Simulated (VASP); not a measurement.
Crystal: C.

```
C
1.0
     0.00000    1.78632    1.78632
     1.78632    0.00000    1.78632
     1.78632    1.78632    0.00000
C
2
Direct
  0.87500 0.87500 0.87500
  0.12500 0.12500 0.12500
```

```yaml
Program: VASP 6.6.1
Task: relaxation of cell and atoms
Functional: LDA
Potentials_or_basis: VASP PAW LDA potentials, release 64 (C)
Cutoff: 600 eV
k_mesh: 16 × 16 × 16
Occupations: fermi-dirac, width 0.02 eV
Spin: no spin polarisation
```

At the start: pressure -14.4 GPa; volume 5.70 Å³/atom.

Q: How do energy, volume and symmetry change on relaxing?

A: Over 6 steps the energy falls by 8.5 meV/atom and the volume is 5.52 Å³/atom (-3.2 %); space group Fd-3m (No. 227, to 0.1 Å) before and after.

Step by step:
```
step  energy change (eV)  largest force (eV/Å)  pressure (GPa)  volume (Å³)
   1              0.0000                0.0000          -14.44        11.40
   2              0.0123                0.0000           21.30        10.57
   3             -0.0171                0.0000           -0.15        11.03
   4             -0.0171                0.0000            0.15        11.03
   5             -0.0171                0.0000           -0.16        11.03
   6             -0.0171                0.0000           -0.03        11.03
```

Final structure:
```
C
1.0
     0.00000    1.76681    1.76681
     1.76681    0.00000    1.76681
     1.76681    1.76681    0.00000
C
2
Direct
  0.87500 0.87500 0.87500
  0.12500 0.12500 0.12500
```

Cost: the LDA cell relaxation behind this (2 atoms in its input) took 23 s of wall time on one MPI rank of AMD EPYC 7R13 (Zen 3). The command was `mpirun -np 1 vasp_std > vasp.out`. The host was shared with other jobs, which can slow a run.
